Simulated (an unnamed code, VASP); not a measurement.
**One calculation of SiC, two programs**

Contents of INCAR:

```
SYSTEM = SiC
  PREC = Accurate
  ENCUT = 520
  EDIFF = 1E-7
  ISMEAR = -1
  SIGMA = 0.02
  LREAL = Auto
  LASPH = .True.
  NELM = 60
  ALGO = Normal
  ISIF = 2
  LWAVE = .False.
  LCHARG = .False.
  GGA = PE
  IBRION = 2
  NSW = 80
  EDIFFG = -0.02
  KPAR = 4
```

KPOINTS

```
Automatic mesh
0
Gamma
  10 10 2
  0 0 0
```

File POSCAR:

```
SiC
1.0
    3.0790000000      0.0000000000      0.0000000000
   -1.5395000000      2.6664922183      0.0000000000
    0.0000000000      0.0000000000     20.1460000000
Si C
8 8
Direct
    0.3333333333      0.6666666667      0.2500000000
    0.6666666667      0.3333333333      0.7500000000
    0.3333333333      0.6666666667      0.6250000000
    0.6666666667      0.3333333333      0.1250000000
    0.0000000000      0.0000000000      0.0000000000
    0.0000000000      0.0000000000      0.5000000000
    0.3333333333      0.6666666667      0.8750000000
    0.6666666667      0.3333333333      0.3750000000
    0.3333333333      0.6666666667      0.9690000000
    0.6666666667      0.3333333333      0.4690000000
    0.0000000000      0.0000000000      0.0940000000
    0.0000000000      0.0000000000      0.5940000000
    0.3333333333      0.6666666667      0.3440000000
    0.6666666667      0.3333333333      0.8440000000
    0.3333333333      0.6666666667      0.7190000000
    0.6666666667      0.3333333333      0.2190000000
```

Input for the unnamed code:

```yaml
crystal:
  lattice:
    - [3.079, 0.0, 0.0]
    - [-1.5395, 2.6664922183, 0.0]
    - [0.0, 0.0, 20.146]
  atoms:
    - { symbol: Si, position: [0.3333333333, 0.6666666667, 0.25] }
    - { symbol: Si, position: [0.6666666667, 0.3333333333, 0.75] }
    - { symbol: Si, position: [0.3333333333, 0.6666666667, 0.625] }
    - { symbol: Si, position: [0.6666666667, 0.3333333333, 0.125] }
    - { symbol: Si, position: [0.0, 0.0, 0.0] }
    - { symbol: Si, position: [0.0, 0.0, 0.5] }
    - { symbol: Si, position: [0.3333333333, 0.6666666667, 0.875] }
    - { symbol: Si, position: [0.6666666667, 0.3333333333, 0.375] }
    - { symbol: C, position: [0.3333333333, 0.6666666667, 0.969] }
    - { symbol: C, position: [0.6666666667, 0.3333333333, 0.469] }
    - { symbol: C, position: [0.0, 0.0, 0.094] }
    - { symbol: C, position: [0.0, 0.0, 0.594] }
    - { symbol: C, position: [0.3333333333, 0.6666666667, 0.344] }
    - { symbol: C, position: [0.6666666667, 0.3333333333, 0.844] }
    - { symbol: C, position: [0.3333333333, 0.6666666667, 0.719] }
    - { symbol: C, position: [0.6666666667, 0.3333333333, 0.219] }
kpoints:
  mp_grid: { grid: [10, 10, 2] }
scf:
  occupations: { method: fermi_dirac, width: 0.02 }
hamiltonian:
  xc: pbe
  pseudopotentials: { kind: paw }
output:
  forces: true
  stress: true
  populations: true
  efg: { contact_densities: true }
relax:
  f_tol: 0.02
  max_steps: 60
```

Alike in both runs: task relaxation of the atoms; functional PBE; k mesh 10 × 10 × 2; occupations fermi-dirac, width 0.02 eV; no spin polarisation.

|  | VASP | unnamed code |
| --- | --- | --- |
| version | VASP 6.6.1 | unnamed code |
| potentials or method | VASP PAW PBE potentials, release 64 (Si, C) | plane-wave PAW, scalar-relativistic |
| plane-wave cutoff (eV) | 520 | 420 |
| valence electrons in the cell | 64 | 64 |

|  | VASP | unnamed code | unnamed code less VASP |
| --- | --- | --- | --- |
| gap on the k mesh at the Fermi level, each at its own relaxed structure (eV) | 1.77 | 1.77 | +0.004 |

The unnamed code's warnings: stress scf threshold loose.

Run times:

|  | unnamed code | VASP |
| --- | --- | --- |
| wall time | 48 s | not given |
| run on | 1 thread | 4 cores (one MPI rank each) |
| processor | Arm Neoverse V2 | virtual AMD Turin |
| launch command | `dft run input.yaml --threads 1 --pin off --max-ram 2560MiB --backend cpu --events-out ev --progress --plain --runs-dir out` | `mpirun -np 4 vasp_std > vasp.out` |

Each time is that of a single run on a shared host, so it is rough. The unnamed code's time covers its whole relaxation, of 3 steps. The unnamed code was a development build.
